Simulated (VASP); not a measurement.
Here is a VASP 6.6.1 calculation.

File POSCAR:

```
MoS2
1.0
    3.1730199293      0.0000000000      0.0000000000
   -1.5865099647      2.7479158655      0.0000000000
    0.0000000000      0.0000000000     12.4358959592
Mo S
2 4
Direct
    0.3333333333      0.6666666667      0.2500000000
    0.6666666667      0.3333333333      0.7500000000
    0.6666666667      0.3333333333      0.3750995322
    0.6666666667      0.3333333333      0.1249004678
    0.3333333333      0.6666666667      0.8750995322
    0.3333333333      0.6666666667      0.6249004678
```

Contents of INCAR.step1:

```
SYSTEM = MoS2
PREC = Accurate ; ENCUT = 520
ISMEAR = 0 ; SIGMA = 0.01
LREAL = .FALSE. ; LASPH = .TRUE.
NELM = 60 ; NBANDS = 35
GGA = PE ; ALGO = Normal
EDIFF = 1E-4 ; LWAVE = .TRUE.
LCHARG = .FALSE.
```

Contents of INCAR.step2:

```
SYSTEM = MoS2
PREC = Accurate ; ENCUT = 520
EDIFF = 1E-6 ; ISMEAR = 0
SIGMA = 0.01 ; LREAL = .FALSE.
LASPH = .TRUE. ; NELM = 60
ALGO = Normal ; ISIF = 2
LWAVE = .FALSE. ; LCHARG = .FALSE.
METAGGA = R2SCAN ; LMIXTAU = .TRUE.
NBANDS = 35 ; ISTART = 1
```

Contents of KPOINTS:

```
regular mesh
0
G
  12 12 2
  0 0 0
```

Potentials or basis: VASP PAW PBE potentials, release 64 (Mo_sv, S).

Launch:

```sh
$ cat potpaw_PBE.64/Mo_sv/POTCAR potpaw_PBE.64/S/POTCAR > POTCAR
$ cp INCAR.step1 INCAR
$ mpirun -np 1 vasp_std > vasp.out
$ cp INCAR.step2 INCAR
$ mpirun -np 1 vasp_std > vasp.out
```

Problem. Predict the pressure.

Solution. 1.2 GPa.

Problem. Predict the band gap on the k mesh.

Solution. 1.05 eV (least direct gap 1.75 eV).

Stress tensor (GPa, compression positive):
```
1.28 0.00 0.00
0.00 1.28 0.00
0.00 0.00 1.05
```

Caveat: the PAW data sets were made with another functional, which shifts forces and pressure a little. A k mesh can miss the band edges.

The r2SCAN single point behind this (6 atoms in its input) took 3.2 min (wall time) on one MPI rank of Intel Xeon 6975P-C (Granite Rapids). The host was shared, so the time is rough.
